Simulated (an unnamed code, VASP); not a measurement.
## Ti in VASP and in the unnamed code

```
Ti
1.0
     0.00000    2.08293    2.08293
     2.08293    0.00000    2.08293
     2.08293    2.08293    0.00000
Ti
1
Direct
  0.00000 0.00000 0.00000
```

Alike in both runs: task single point; functional PBE; k mesh 20 × 20 × 20; occupations gaussian, width 0.15 eV; no spin polarisation.

```csv
,VASP,unnamed code
version,VASP 6.6.1,unnamed code
potentials or method,"VASP PAW PBE potentials, release 64 (Ti_sv)","scalar-relativistic, plane waves, PAW"
plane-wave cutoff (eV),520,520
valence electrons in the cell,12,12
```

The unnamed code gave:

- gap on the k mesh at the Fermi level (eV): none
- pressure (GPa): -3.9

Task: Which values does VASP return?

Result: gap on the k mesh at the Fermi level (eV): none; pressure (GPa): -4.1.

A gap of «none» marks a metal or a gap that the smearing closes.

Run times:

|  | VASP | unnamed code |
| --- | --- | --- |
| wall time | not given | 6.1 s |
| run on | 1 core | 1 thread |
| processor | AMD EPYC 9R45 (Zen 5) | Arm Neoverse N1 |
| launch command | `mpirun -np 1 vasp_std > vasp.out` | `dft run input.yaml --threads 1 --pin off --max-ram 2048MiB --backend cpu --events-out ev --progress --plain --runs-dir out` |

Each time is that of a single run on a shared host, so it is rough. A run may also have computed things that aren't shown. The unnamed code was a development build. These times show the scale of the cost.
